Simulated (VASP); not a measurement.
# Be3Se2O (P6/mmm) in VASP: relaxation of cell and atoms with PBE

Aim: the relaxation of cell and atoms of Be3Se2O with PBE.

Program: VASP 6.6.1. These are calculated values, not measurements. Logs are shortened: lines on timing, memory, paths and dates and some standing lists are left out, and cuts for length are marked.

## Step 1: The cell of the first run

The structure is hexagonal, space group P6/mmm (No. 191). The conventional cell has a = 5.501 Å, b = 5.501 Å, c = 3.151 Å, α = 90.00°, β = 90.00°, γ = 120.00°. Within 3.0 Å of Be (site symmetry mmm) lie 4 Se at 2.24 Å and 4 Be at 2.75 Å. Se (site symmetry -6m2) has 6 Be at 2.24 Å within 3.0 Å. Within 4.1 Å of O (site symmetry 6/mmm) lie 2 O at 3.15 Å and 12 Be at 3.17 Å and 6 Se at 3.18 Å.

The cell was generated, and may not be a known phase.

## Step 2: Relaxation of cell and atoms, PBE

The input, INCAR:

```
SYSTEM = Be3Se2O
PREC     = Accurate       ! precision mode
ENCUT    = 600            ! plane-wave cutoff, eV
EDIFF    = 1E-7           ! SCF threshold, eV
ISMEAR   = 0              ! smearing method
SIGMA    = 0.15           ! smearing width, eV
LREAL    = .FALSE.        ! projectors in reciprocal space
LASPH    = .TRUE.         ! aspherical terms in the spheres
NELM     = 120            ! most SCF steps
ALGO     = Normal         ! electronic algorithm
ISIF     = 3              ! what is computed and relaxed
LWAVE    = .FALSE.        ! write WAVECAR
LCHARG   = .FALSE.        ! write CHGCAR
GGA      = PE             ! functional
IBRION   = 2              ! ionic algorithm
NSW      = 36             ! ionic steps
EDIFFG   = -0.08          ! ionic threshold
GGA_COMPAT= .FALSE.      
NELMIN   = 4
```

The input, KPOINTS:

```
Automatic mesh
0
G
  3 3 4
  0 0 0
```

The input, POSCAR:

```
Be3Se2O
1.0
    5.5012146400      0.0000000000      0.0000000000
   -2.7506073200      4.7641916300      0.0000000000
    0.0000000000      0.0000000000      3.1513481400
Be Se O
3 2 1
Direct
    0.5000000000      0.0000000000      0.5000000000
    0.5000000000      0.5000000000      0.5000000000
    0.0000000000      0.5000000000      0.5000000000
    0.3333333300      0.6666666700      0.0000000000
    0.6666666700      0.3333333300      0.0000000000
    0.0000000000      0.0000000000      0.0000000000
```

Potentials or basis: VASP PAW PBE potentials, release 64 (Be, Se, O).

Run with:

```console
cat potpaw_PBE.64/Be/POTCAR potpaw_PBE.64/Se/POTCAR potpaw_PBE.64/O/POTCAR > POTCAR
mpirun -np 1 vasp_std > vasp.out
```

OUTCAR:

```text
SYSTEM = Be3Se2O
   PREC = Accurate
   ENCUT = 600
   EDIFF = 1E-7
   ISMEAR = 0
   LREAL = .FALSE.
   LASPH = .TRUE.
   NELM = 120
   ISIF = 3
   GGA = PE
   IBRION = 2
   NSW = 36
   EDIFFG = -0.08
   NELMIN = 4

 ion  position               nearest neighbor table
   1  0.500  0.000  0.500-   4 2.24   5 2.24   4 2.24   5 2.24
   2  0.500  0.500  0.500-   4 2.24   5 2.24   4 2.24   5 2.24
   3  0.000  0.500  0.500-   4 2.24   5 2.24   4 2.24   5 2.24
   4  0.333  0.667  0.000-   3 2.24   3 2.24   1 2.24   1 2.24   2 2.24   2 2.24
   5  0.667  0.333  0.000-   3 2.24   3 2.24   1 2.24   1 2.24   2 2.24   2 2.24
   6  0.000  0.000  0.000-

  LATTYP: Found a hexagonal cell.
 ALAT       =     5.5012146400
 C/A-ratio  =     0.5728458797

  Lattice vectors:

 A1 = (   5.5012146400,   0.0000000000,   0.0000000000)
 A2 = (  -2.7506073200,   4.7641916300,   0.0000000000)
 A3 = (   0.0000000000,   0.0000000000,   3.1513481400)

Analysis of symmetry for initial positions (statically):
=====================================================================
 Subroutine PRICEL returns:
 Original cell was already a primitive cell.

 Routine SETGRP: Setting up the symmetry group for a
 hexagonal supercell.

 Subroutine GETGRP returns: Found 24 space group operations
 (whereof 24 operations were pure point group operations)
 out of a pool of 24 trial point group operations.

The static configuration has the point symmetry D_6h.

Analysis of symmetry for dynamics (positions and initial velocities):
=====================================================================
 Subroutine PRICEL returns:
 Original cell was already a primitive cell.

 Routine SETGRP: Setting up the symmetry group for a
 hexagonal supercell.

 Subroutine GETGRP returns: Found 24 space group operations
 (whereof 24 operations were pure point group operations)
 out of a pool of 24 trial point group operations.

The dynamic configuration has the point symmetry D_6h.

 Subroutine INISYM returns: Found 24 space group operations
 (whereof 24 operations are pure point group operations),
 and found     1 'primitive' translations

----------------------------------------------------------------------------------------

                                     Primitive cell

  volume of cell :      82.5932

  direct lattice vectors                    reciprocal lattice vectors
     5.501214640  0.000000000  0.000000000     0.181778037  0.104949599  0.000000000
    -2.750607320  4.764191630  0.000000000     0.000000000  0.209899198  0.000000000
     0.000000000  0.000000000  3.151348140     0.000000000  0.000000000  0.317324509

  length of vectors
     5.501214640  5.501214640  3.151348140     0.209899198  0.209899198  0.317324509

[... 60 lines left out ...]
   NGX,Y,Z   is equivalent  to a cutoff of  14.51, 14.51, 14.77 a.u.
   NGXF,Y,Z  is equivalent  to a cutoff of  29.01, 29.01, 29.54 a.u.
 SYSTEM =  Be3Se2O
   PREC   = accura    normal or accurate (medium, high low for compatibility)
   ISTART =      0    job   : 0-new  1-cont  2-samecut
   ICHARG =      2    charge: 1-file 2-atom 10-const
   ISPIN  =      1    spin polarized calculation?
   LNONCOLLINEAR =      F non collinear calculations
   LSORBIT =      F    spin-orbit coupling
   LASPH  =      T    aspherical Exc in radial PAW
   ENCUT  =  600.0 eV  44.10 Ry    6.64 a.u.  10.99 10.99  6.29*2*pi/ulx,y,z
   NELM   =    120;   NELMIN=  4; NELMDL= -5     # of ELM steps
   EDIFF  = 0.1E-06   stopping-criterion for ELM
   LREAL  =      F    real-space projection
   EDIFFG = -.8E-01   stopping-criterion for IOM
   NSW    =     36    number of steps for IOM
   IBRION =      2    ionic relax: 0-MD 1-quasi-New 2-CG
   NFREE  =      1    steps in history (QN), initial steepest desc. (CG)
   ISIF   =      3    stress and relaxation
   ISYM   =      2    0-nonsym 1-usesym 2-fastsym
   POTIM  = 0.5000    time-step for ionic-motion
   TEBEG  =    0.0;   TEEND  =   0.0 temperature during run
   PSTRESS=    0.0 pullay stress
   NELECT =      24.0000    total number of electrons
   NUPDOWN=      -1.0000    fix difference up-down
   EMIN   =  10.00;   EMAX   =-10.00  energy-range for DOS
   EFERMI =   0.00;   METHOD = LEGACY
   ISMEAR =     0;   SIGMA  =   0.15  broadening in eV -4-tet -1-fermi 0-gaus
   EFERMI_NEDOS =   21; number of points for ismear=-14 and -15
   IALGO  =     38    algorithm
   IMIX   =      4    mixing-type and parameters
     AMIX     =   0.40;   BMIX     =  1.00
     AMIX_MAG =   1.60;   BMIX_MAG =  1.00
  volume/ion in A,a.u.               =      13.77        92.89
  Fermi-wavevector in a.u.,A,eV,Ry     =   1.084336  2.049098 15.997518  1.175784
  Thomas-Fermi vector in A             =   2.220424
   LORBIT       =      0    0 simple, 1 ext, 2 COOP (PROOUT), +10 PAW based schemes
   GGA     = PE    functional components
   LHFCALC =     F    Hartree Fock is set to
   AEXX    =    0.0000 exact exchange contribution
   IVDW    =     0    specifies the selected vdW correction
   LEPSILON=     F    determine dielectric tensor
   LRPA    =     F    only Hartree local field effects (RPA)
 conjugate gradient relaxation of ions
 non-spin polarized calculation
 Gauss-broadening in eV      SIGMA  =   0.15
  energy-cutoff  :      600.00
  volume of cell :       82.59
 maximum number of plane-waves:      2772
 NGX is ok and might be reduce to    48

--------------------------------------- Ionic step        1  -------------------------------------------

 number of electron      24.0000000 magnetization

 Free energy of the ion-electron system (eV)
  ---------------------------------------------------
  ext. energy  EPLUGINS =         0.00000000
  ---------------------------------------------------
  free energy    TOTEN  =       -19.87467648 eV

  energy without entropy =      -19.80647320  energy(sigma->0) =      -19.84057484

 E-fermi :   4.7066     XC(G=0):  -9.8824

 val. band max:        4.7028268057   @ k =   0.3333   0.3333   0.5000
 cond. band min:       4.7399764198   @ k =   0.3333   0.0000   0.0000
 fundamental gap:      0.0371496141
 Fermi energy:         4.7065627677

 k-point     1 :       0.0000    0.0000    0.0000
  band No.  band energies     occupation
      1     -11.8802      2.00000
      2     -10.3857      2.00000
      3     -10.0948      2.00000
      4      -2.3696      2.00000
      5      -2.3696      2.00000
      6      -0.2284      2.00000
[... 279 lines left out ...]
--------------------------------------- Ionic step        4  -------------------------------------------

 number of electron      23.9999997 magnetization

 Free energy of the ion-electron system (eV)
  ---------------------------------------------------
  ext. energy  EPLUGINS =         0.00000000
  ---------------------------------------------------
  free energy    TOTEN  =       -20.16393681 eV

  energy without entropy =      -20.11154380  energy(sigma->0) =      -20.13774030

 E-fermi :   3.6660     XC(G=0):  -9.3800

 val. band max:        3.5944253145   @ k =   0.3333   0.0000   0.5000
 cond. band min:       3.6843560535   @ k =   0.3333   0.0000   0.5000
 fundamental gap:      0.0899307390
 Fermi energy:         3.6660068117

 k-point     1 :       0.0000    0.0000    0.0000
  band No.  band energies     occupation
      1     -12.2238      2.00000
      2     -11.2850      2.00000
      3     -10.8330      2.00000
      4      -2.9908      2.00000
      5      -2.9908      2.00000
      6      -0.8971      2.00000
[... 193 lines left out ...]
  FREE ENERGIE OF THE ION-ELECTRON SYSTEM (eV)
  ---------------------------------------------------
  free  energy   TOTEN  =       -20.1639368132 eV

  energy  without entropy=      -20.1115437962  energy(sigma->0) =      -20.13774030

 reached required accuracy - stopping structural energy minimisation
```

CONTCAR:

```text
Be3Se2O
   1.00000000000000
     5.7985482535851203    0.0000000000000000    0.0000000000000000
    -2.8992741267925601    5.0216900927783996    0.0000000000000000
     0.0000000000000000    0.0000000000000000    3.1998612395766060
  Be              Se              O
     3     2     1
Direct
     0.5000000000000000    1.0000000000000000    0.5000000000000000
     0.5000000000000000    0.5000000000000000    0.5000000000000000
     0.0000000000000000    0.5000000000000000    0.5000000000000000
     0.3333333300000021    0.6666666699999979    1.0000000000000000
     0.6666666699999979    0.3333333300000021    0.0000000000000000
     0.0000000000000000    1.0000000000000000    0.0000000000000000

  0.00000000E+00  0.00000000E+00  0.00000000E+00
  0.00000000E+00  0.00000000E+00  0.00000000E+00
  0.00000000E+00  0.00000000E+00  0.00000000E+00
  0.00000000E+00  0.00000000E+00  0.00000000E+00
  0.00000000E+00  0.00000000E+00  0.00000000E+00
  0.00000000E+00  0.00000000E+00  0.00000000E+00
```

Run time: 83 s. Hardware: 1 thread of Intel Xeon (Emerald Rapids), shared host; peak memory 0.25 GiB.

What came out:

| Property | Result |
| --- | --- |
| Free energy | -20.1639 eV |
| Relaxed volume | 15.53 Å³/atom |
| Relaxed cell | a = 5.799 Å, b = 5.799 Å, c = 3.200 Å, α = 90.00°, β = 90.00°, γ = 120.00° |
| Space group after relaxing (to 0.1 Å) | P6/mmm (No. 191) |
| Energy gained by relaxing | 48.2 meV/atom |
| Ionic steps | 4 |
| Pressure after relaxing | -0.1 GPa |
| Band gap on the k mesh | zero (bands 12 and 13 overlap by 0.24 eV) |

Stress tensor (GPa, compression positive):
```
 0.19  0.00  0.00
 0.00  0.19  0.00
 0.00  0.00 -0.65
```

The path:
```tsv
step	energy change (eV)	largest force (eV/Å)	pressure (GPa)	volume (Å³)
1	0.0000	0.0000	8.96	82.59
2	-0.2520	0.0000	-0.18	92.14
3	-0.2521	0.0000	-0.31	92.32
4	-0.2893	0.0000	-0.09	93.18
```

Final structure:
```xyz
6
Lattice="5.7985 0.0000 0.0000 -2.8993 5.0217 0.0000 0.0000 0.0000 3.1999" Properties=species:S:1:pos:R:3 pbc="T T T"
Be    0.0000    5.0217    1.5999
Be    1.4496    2.5108    1.5999
Be   -1.4496    2.5108    1.5999
Se    0.0000    3.3478    3.1999
Se    2.8993    1.6739    0.0000
O    -2.8993    5.0217    0.0000
```

Caveat: the k points lie up to 0.49 Å⁻¹ apart in the final cell; semilocal functionals underestimate gaps, and a narrow one can read as zero.

The gap in the log of VASP goes by the Fermi energy; the results here count the filled bands.